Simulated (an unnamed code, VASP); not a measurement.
One calculation of HfHgF, two programs

```
Hf Hg F
1.0
     4.81859    0.00000    0.00000
    -2.40929    4.17302    0.00000
     0.00000    0.00000    3.04598
Hf Hg F
1 1 1
Direct
  0.66667 0.33333 0.50000
  0.33333 0.66667 0.50000
  0.00000 0.00000 0.00000
```

Change from the starting cell: species swapped into the BaAlSi type (P-6m2, No. 187).

Alike in both runs: functional PBE; k mesh 6 × 6 × 6; occupations gaussian, width 0.1 eV; no spin polarisation.

The unnamed code relaxed the structure, and its values are those at the end. VASP's run is a single point on that final structure, the one shown.

```csv
,VASP,unnamed code
version,VASP 6.6.1,unnamed code
potentials or method,"VASP PAW PBE potentials, release 64 (Hf_pv, Hg, F)","scalar-relativistic, plane waves, PAW"
plane-wave cutoff (eV),520,420
valence electrons in the cell,29,53
```

```csv
,VASP,unnamed code,unnamed code less VASP
gap on the k mesh at the Fermi level (eV),none,none,-
pressure (GPa),-0.4,-0.1,+0.32
```

A gap of «none» marks a metal or a gap that the smearing closes. VASP's potentials hold 29 valence electrons a cell and the unnamed code's 53, so a difference there can come from the potentials and not from the codes.

Spin-orbit coupling is off throughout.

Run times:

- unnamed code: 45 s of wall time on 1 thread of an Arm Neoverse N1, started by `dft run input.yaml --threads 1 --pin off --max-ram 2048MiB --backend cpu --events-out ev --progress --plain --runs-dir out`.

Each run was timed once on a host shared with other jobs, which can slow it. The unnamed code's time covers its whole relaxation, of 4 steps. The unnamed code was a development build.
